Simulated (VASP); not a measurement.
Runs of VASP 6.6.1 on TePt (zincblende type). The structure is that of space group F-43m (No. 216), or close to it. The cells are those of the table. 

```tsv
cell	k mesh	gap on the mesh (eV)	pressure (GPa)
a = 3.672 Å, angles 60.0°, 2 atoms	11 × 11 × 11	none	(a)
a = 4.176 Å, angles 60.0°, 2 atoms	11 × 11 × 11	none	0.1
a = 3.844 Å, angles 60.0°, 2 atoms	11 × 11 × 11	none	49.5
a = 4.002 Å, angles 60.0°, 2 atoms	14 × 14 × 14	none	18.8
```

Alike in all rows: task single point; level LDA; potentials or basis VASP PAW LDA potentials, release 64 (Pt, Te); no spin polarisation; cutoff (eV) 500; smearing fermi-dirac 0.05 eV.

Task: Fill in the values left out.

Result: (a) 107.3.

Caveats: spin-orbit coupling is left out, which moves the levels of the heavy elements; the cell stands under pressure (at least some runs).

A k mesh can miss the band edges, and the runs leave out spin-orbit coupling on Pt, Te.

A gap of «none» marks levels without a gap at the run's occupations.

Timing: 4 timed runs behind this (LDA single point; inputs of 2 atoms) took 33 to 55 s of wall time each, on one MPI rank of Intel Xeon 8481C. Launch command: `mpirun -np 1 vasp_std > vasp.out`. The hosts were shared with other jobs.
